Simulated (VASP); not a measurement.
# I (P6_3/mmc) in VASP: further runs

The runs below take I through single point, relaxation of cell and atoms, with LDA.

Everything below comes from runs of VASP 6.6.1. Logs are shortened: lines on timing, memory, paths and dates and some standing lists are left out, and cuts for length are marked.

## (1) The cell of the first run

Symmetry: P6_3/mmc, No. 194, hexagonal system. Conventional cell: a = 3.057 Å, b = 3.057 Å, c = 5.335 Å, α = 90.00°, β = 90.00°, γ = 120.00°. I (site symmetry -6m2) has 12 I at 3.06 to 3.20 Å within 4.0 Å.

## (2) Single point, LDA

INCAR

```
SYSTEM = I
PREC = Accurate
ENCUT = 520
EDIFF = 1E-6
ISMEAR = -1
SIGMA = 0.05
LREAL = .FALSE.
LASPH = .TRUE.
NELM = 80
ALGO = Normal
ISIF = 2
LWAVE = .FALSE.
LCHARG = .TRUE.
LELF = .TRUE.
LVHAR = .TRUE.
NBANDS = 14
```

KPOINTS

```
Automatic mesh
0
G
  14 14 8
  0 0 0
```

POSCAR

```
I
1.0
    3.0567087228      0.0000000000      0.0000000000
   -1.5283543614      2.6471874059      0.0000000000
    0.0000000000      0.0000000000      5.3352813264
I
2
Direct
    0.3333333333      0.6666666667      0.2500000000
    0.6666666667      0.3333333333      0.7500000000
```

Potentials or basis: VASP PAW LDA potentials, release 64 (I).

Run with:

```sh
> cat potpaw_LDA.64/I/POTCAR > POTCAR
> mpirun -np 1 vasp_std > vasp.out
```

OUTCAR:

```text
SYSTEM = I
   PREC = Accurate
   ENCUT = 520
   EDIFF = 1E-6
   ISMEAR = -1
   LREAL = .FALSE.
   LASPH = .TRUE.
   NELM = 80
   ISIF = 2

 ion  position               nearest neighbor table
   1  0.333  0.667  0.250-   2 3.20   2 3.20   2 3.20   2 3.20   2 3.20   2 3.20
   2  0.667  0.333  0.750-   1 3.20   1 3.20   1 3.20   1 3.20   1 3.20   1 3.20

  LATTYP: Found a hexagonal cell.
 ALAT       =     3.0567087228
 C/A-ratio  =     1.7454333436

  Lattice vectors:

 A1 = (   3.0567087228,   0.0000000000,   0.0000000000)
 A2 = (  -1.5283543614,   2.6471874059,   0.0000000000)
 A3 = (   0.0000000000,   0.0000000000,   5.3352813264)

Analysis of symmetry for initial positions (statically):
=====================================================================
 Subroutine PRICEL returns:
 Original cell was already a primitive cell.

 Routine SETGRP: Setting up the symmetry group for a
 hexagonal supercell.

 Subroutine GETGRP returns: Found 24 space group operations
 (whereof 12 operations were pure point group operations)
 out of a pool of 24 trial point group operations.

The static configuration has the point symmetry D_3d.
 The point group associated with its full space group is D_6h.

Analysis of symmetry for dynamics (positions and initial velocities):
=====================================================================
 Subroutine PRICEL returns:
 Original cell was already a primitive cell.

 Routine SETGRP: Setting up the symmetry group for a
 hexagonal supercell.

 Subroutine GETGRP returns: Found 24 space group operations
 (whereof 12 operations were pure point group operations)
 out of a pool of 24 trial point group operations.

The dynamic configuration has the point symmetry D_3d.
 The point group associated with its full space group is D_6h.

 Subroutine INISYM returns: Found 24 space group operations
 (whereof 12 operations are pure point group operations),
 and found     1 'primitive' translations

----------------------------------------------------------------------------------------

                                     Primitive cell

  volume of cell :      43.1714

  direct lattice vectors                    reciprocal lattice vectors
     3.056708723  0.000000000  0.000000000     0.327149261  0.188879714  0.000000000
    -1.528354361  2.647187406  0.000000000     0.000000000  0.377759428  0.000000000
     0.000000000  0.000000000  5.335281326     0.000000000  0.000000000  0.187431541

[... 92 lines left out ...]
   TEBEG  =    0.0;   TEEND  =   0.0 temperature during run
   PSTRESS=    0.0 pullay stress
   NELECT =      14.0000    total number of electrons
   NUPDOWN=      -1.0000    fix difference up-down
   EMIN   =  10.00;   EMAX   =-10.00  energy-range for DOS
   EFERMI =   0.00;   METHOD = LEGACY
   ISMEAR =    -1;   SIGMA  =   0.05  broadening in eV -4-tet -1-fermi 0-gaus
   EFERMI_NEDOS =   21; number of points for ismear=-14 and -15
   IALGO  =     38    algorithm
   IMIX   =      4    mixing-type and parameters
     AMIX     =   0.40;   BMIX     =  1.00
     AMIX_MAG =   1.60;   BMIX_MAG =  1.00
  volume/ion in A,a.u.               =      21.59       145.67
  Fermi-wavevector in a.u.,A,eV,Ry     =   1.124740  2.125450 17.211916  1.265040
  Thomas-Fermi vector in A             =   2.261413
   LORBIT       =      0    0 simple, 1 ext, 2 COOP (PROOUT), +10 PAW based schemes
   GGA     = CA    functional components
   LHFCALC =     F    Hartree Fock is set to
   AEXX    =    0.0000 exact exchange contribution
   IVDW    =     0    specifies the selected vdW correction
   LEPSILON=     F    determine dielectric tensor
   LRPA    =     F    only Hartree local field effects (RPA)
 non-spin polarized calculation
  energy-cutoff  :      520.00
  volume of cell :       43.17
 maximum number of plane-waves:      1184
 NGX is ok and might be reduce to    24

 number of electron      14.0000002 magnetization

 Free energy of the ion-electron system (eV)
  ---------------------------------------------------
  ext. energy  EPLUGINS =         0.00000000
  ---------------------------------------------------
  free energy    TOTEN  =        -1.86355186 eV

  energy without entropy =       -1.85305987  energy(sigma->0) =       -1.85830586

 E-fermi :  11.9471     XC(G=0): -11.5569

 val. band max:       11.9139529583   @ k =   0.2857   0.0714   0.3750
 cond. band min:      11.9538626146   @ k =   0.2857  -0.0000   0.2500
 fundamental gap:      0.0399096562
 Fermi energy:        11.9470671761

 k-point     1 :       0.0000    0.0000    0.0000
  band No.  band energies     occupation
      1      -5.7716      2.00000
      2      -2.6565      2.00000
      3       3.1615      2.00000
      4      13.6185      0.00000
      5      13.6185      0.00000
      6      13.6449      0.00000
      7      14.9732      0.00000
      8      14.9732      0.00000
      9      19.7237      0.00000
     10      20.0432      0.00000
     11      21.8153      0.00000
     12      21.8153      0.00000
     13      21.9406      0.00000
     14      23.2839      0.00000
[... 377 lines left out ...]
      1      -0.9038      2.00000
      2      -0.4540      2.00000
      3       4.7340      2.00000
      4       6.3376      2.00000
      5       6.4072      2.00000
      6       7.9618      2.00000
      7       8.4146      2.00000
      8       9.2313      2.00000
      9      14.6881      0.00000
     10      22.7490      0.00000
     11      23.1264      0.00000
     12      23.6500      0.00000
     13      24.6360      0.00000
     14      25.3443      0.00000

 [... further k-points ...]

------------------------ aborting loop because EDIFF is reached ----------------------------------------

  FORCE on cell =-STRESS in cart. coord.  units (eV):
  Direction    XX          YY          ZZ          XY          YZ          ZX
  --------------------------------------------------------------------------------------
  -------------------------------------------------------------------------------------
  Total        9.4085005      9.4085005      9.4195161      0.0000000      0.0000000      0.0000000
  in kB      349.1683946    349.1683946    349.5772039      0.0000000      0.0000000      0.0000000
  external PRESSURE =     349.3046644 kB  Pullay stress =       0.0000000 kB

 VOLUME and BASIS-vectors are now :
 -----------------------------------------------------------------------------
  energy-cutoff  :      520.00
  volume of cell :       43.17
      direct lattice vectors                 reciprocal lattice vectors
     3.056708723  0.000000000  0.000000000     0.327149261  0.188879714  0.000000000
    -1.528354361  2.647187406  0.000000000     0.000000000  0.377759428  0.000000000
     0.000000000  0.000000000  5.335281326     0.000000000  0.000000000  0.187431541

 POSITION                                       TOTAL-FORCE (eV/Angst)
 -----------------------------------------------------------------------------------
     -0.00000      1.76479      1.33382        -0.000000     -0.000000      0.000000
      1.52835      0.88240      4.00146         0.000000      0.000000      0.000000
 -----------------------------------------------------------------------------------
    total drift:                               -0.000000      0.000000      0.000000

  FREE ENERGIE OF THE ION-ELECTRON SYSTEM (eV)
  ---------------------------------------------------
  free  energy   TOTEN  =        -1.8635518572 eV

  energy  without entropy=       -1.8530598710  energy(sigma->0) =       -1.85830586
```

stdout:

```text
POSCAR found type information on POSCAR I
 POSCAR found :  1 types and       2 ions
 scaLAPACK will be used
 LDA part: xc-table for (Slater(with rela. corr.)+CA(PZ))
 , standard interpolation
 POSCAR, INCAR and KPOINTS ok, starting setup
 FFT: planning ... GRIDC
 FFT: planning ... GRID_SOFT
 FFT: planning ... GRID
 WAVECAR not read
 entering main loop
```

Run time: 29 s. Hardware: 1 thread of Intel Xeon (Emerald Rapids), shared host; peak memory 0.18 GiB.

Results:

```yaml
Free_energy: -1.8636 eV
Pressure: 34.9 GPa
Band_gap_on_the_k_mesh: zero (bands 7 and 8 overlap by 5.74 eV)
```

Levels at points of the mesh, in eV from the Fermi level:
| k point | band 4 | band 5 | band 6 | band 7 | band 8 | band 9 | band 10 | band 11 |
| --- | --- | --- | --- | --- | --- | --- | --- | --- |
| (0.00, 0.00, 0.00) | 1.67 | 1.67 | 1.70 | 3.03 | 3.03 | 7.78 | 8.10 | 9.87 |
| (0.50, 0.00, 0.00) | -6.67 | -4.77 | -2.35 | -1.78 | 0.85 | 3.79 | 6.25 | 7.59 |
| (0.00, 0.00, 0.50) | -4.32 | 2.33 | 2.33 | 2.33 | 2.33 | 8.68 | 8.68 | 9.77 |
| (0.50, 0.00, 0.50) | -8.36 | -1.30 | -1.30 | -0.70 | -0.70 | 4.78 | 4.78 | 5.23 |

Caveat: the cell stands under pressure; spin-orbit coupling is left out, which moves the levels of the heavy elements.

## (3) Relaxation of cell and atoms, LDA, target pressure 35 GPa, at which the enthalpy is minimised

INCAR

```
  PREC = Accurate
  ENCUT = 600
  EDIFF = 1E-6
  ISMEAR = -1
  SIGMA = 0.05
  LREAL = False
  LASPH = True
  NELM = 100
  ALGO = Normal
  ISIF = 3
  LWAVE = False
  LCHARG = False
  IBRION = 2
  NSW = 32
  EDIFFG = -0.005
  PSTRESS = 350.0
```

KPOINTS

```
regular mesh
0
Gamma
  14 14 8
```

POSCAR

```
I
1.0
    3.0566290700      0.0000000000      0.0000000000
   -1.5283145350      2.6471184245      0.0000000000
    0.0000000000      0.0000000000      5.3342184395
I
2
Direct
    0.3333333333      0.6666666667      0.2500000000
    0.6666666667      0.3333333333      0.7500000000
```

Potentials or basis: VASP PAW LDA potentials, release 64 (I).

Run with:

```sh
> cat potpaw_LDA.64/I/POTCAR > POTCAR
> mpirun -np 1 vasp_std > vasp.out
```

OUTCAR:

```text
PREC = Accurate
   ENCUT = 600
   EDIFF = 1E-6
   ISMEAR = -1
   LREAL = False
   LASPH = True
   NELM = 100
   ISIF = 3
   IBRION = 2
   NSW = 32
   EDIFFG = -0.005
   PSTRESS = 350.0

 ion  position               nearest neighbor table
   1  0.333  0.667  0.250-   2 3.20   2 3.20   2 3.20   2 3.20   2 3.20   2 3.20
   2  0.667  0.333  0.750-   1 3.20   1 3.20   1 3.20   1 3.20   1 3.20   1 3.20

  LATTYP: Found a hexagonal cell.
 ALAT       =     3.0566290700
 C/A-ratio  =     1.7451310962

  Lattice vectors:

 A1 = (   3.0566290700,   0.0000000000,   0.0000000000)
 A2 = (  -1.5283145350,   2.6471184245,   0.0000000000)
 A3 = (   0.0000000000,   0.0000000000,   5.3342184395)

Analysis of symmetry for initial positions (statically):
=====================================================================
[... 268 lines left out ...]
  band No.  band energies     occupation
      1      -5.7679      2.00000
      2      -2.6502      2.00000
      3       3.1655      2.00000
      4      13.6295      0.00000
      5      13.6295      0.00000
      6      13.6558      0.00000
      7      14.9854      0.00000
      8      14.9854      0.00000
      9      19.7344      0.00000
     10      20.0522      0.00000
     11      21.8252      0.00000
[... 309 lines left out ...]
 k-point    24 :       0.3571    0.2857    0.0000
  band No.  band energies     occupation
      1      -0.8962      2.00000
      2      -0.4459      2.00000
      3       4.7391      2.00000
      4       6.3439      2.00000
      5       6.4138      2.00000
      6       7.9690      2.00000
      7       8.4214      2.00000
      8       9.2385      2.00000
      9      14.6946      0.00000
     10      22.7604      0.00000
     11      23.1376      0.00000

 [... further k-points ...]

------------------------ aborting loop because EDIFF is reached ----------------------------------------

  FORCE on cell =-STRESS in cart. coord.  units (eV):
  Direction    XX          YY          ZZ          XY          YZ          ZX
  --------------------------------------------------------------------------------------
  -------------------------------------------------------------------------------------
  Total        9.4298362      9.4298362      9.4353937     -0.0000000      0.0000000     -0.0000000
  in kB      350.1334131    350.1334131    350.3397651     -0.0000000      0.0000000     -0.0000000
  external PRESSURE =       0.2021971 kB  Pullay stress =     350.0000000 kB
[... 21 lines left out ...]
  energy  without entropy=       -1.8484336118  energy(sigma->0) =       -1.85367435

  enthalpy is  TOTEN    =         7.5673280516 eV   P V=        9.4262431338

 reached required accuracy - stopping structural energy minimisation
```

OSZICAR:

```text
N       E                     dE             d eps       ncg     rms          rms(c)
DAV:   1     0.777667324070E+02    0.77767E+02   -0.66458E+03  2640   0.124E+03
DAV:   2     0.204001629916E+01   -0.75727E+02   -0.72097E+02  4068   0.173E+02
DAV:   3    -0.182474701174E+01   -0.38648E+01   -0.38078E+01  3291   0.456E+01
DAV:   4    -0.187084890064E+01   -0.46102E-01   -0.46065E-01  3082   0.602E+00
[... 13 lines left out ...]
       N       E                     dE             d eps       ncg     rms          rms(c)
DAV:   1    -0.185892116364E+01   -0.32970E-02   -0.20115E-04  2982   0.882E-02    0.175E-02
DAV:   2    -0.185891693869E+01    0.42250E-05   -0.85749E-06  2931   0.224E-02    0.918E-03
DAV:   3    -0.185891523392E+01    0.17048E-05   -0.22719E-06  1845   0.958E-03    0.278E-03
DAV:   4    -0.185891508218E+01    0.15174E-06   -0.57719E-07  1410   0.516E-03
   3 F= 0.75673281E+01 E0= 0.75725688E+01  d E =-.138977E-05
```

Wall time 31 s (1 thread of Intel Xeon 8481C, shared host); peak memory 0.19 GiB.

What came out:

```yaml
Free_energy: -1.8589 eV
Relaxed_volume: 21.58 Å³/atom
Relaxed_cell: a = 3.056 Å, b = 3.056 Å, c = 5.334 Å, α = 90.00°, β = 90.00°, γ = 120.00°
Space_group_after_relaxing_to_0.1_Å: P6_3/mmc (No. 194)
Energy_change_on_relaxing_the_run_minimises_the_enthalpy: +1.1 meV/atom
Ionic_steps: 3
Pressure_after_relaxing: 35.0 GPa
Band_gap_on_the_k_mesh: zero (bands 7 and 8 overlap by 5.75 eV)
```

Step by step:
| step | energy change (eV) | largest force (eV/Å) | pressure (GPa) | volume (Å³) |
| --- | --- | --- | --- | --- |
| 1 | 0.0000 | 0.0000 | 34.97 | 43.16 |
| 2 | 0.0056 | 0.0000 | 35.08 | 43.13 |
| 3 | 0.0023 | 0.0000 | 35.02 | 43.15 |

Final structure:
```
CELL_PARAMETERS angstrom
3.05621 0.00000 0.00000
-1.52810 2.64675 0.00000
0.00000 0.00000 5.33440
ATOMIC_POSITIONS crystal
I 0.33333 0.66667 0.25000
I 0.66667 0.33333 0.75000
```

Levels at points of the mesh, in eV from the Fermi level:
| k point | band 5 | band 6 | band 7 | band 8 | band 9 | band 10 |
| --- | --- | --- | --- | --- | --- | --- |
| (0.00, 0.00, 0.00) | 1.67 | 1.70 | 3.03 | 3.03 | 7.78 | 8.10 |
| (0.50, 0.00, 0.00) | -4.77 | -2.35 | -1.78 | 0.85 | 3.79 | 6.25 |
| (0.00, 0.00, 0.50) | 2.33 | 2.33 | 2.33 | 2.33 | 8.68 | 8.68 |
| (0.50, 0.00, 0.50) | -1.30 | -1.30 | -0.70 | -0.70 | 4.78 | 4.78 |

Caveat: the cell is relaxed towards a set pressure, so the run minimises the enthalpy, not the energy; spin-orbit coupling is left out, which moves the levels of the heavy elements.

The gap in the log of VASP goes by the Fermi energy; the results here count the filled bands.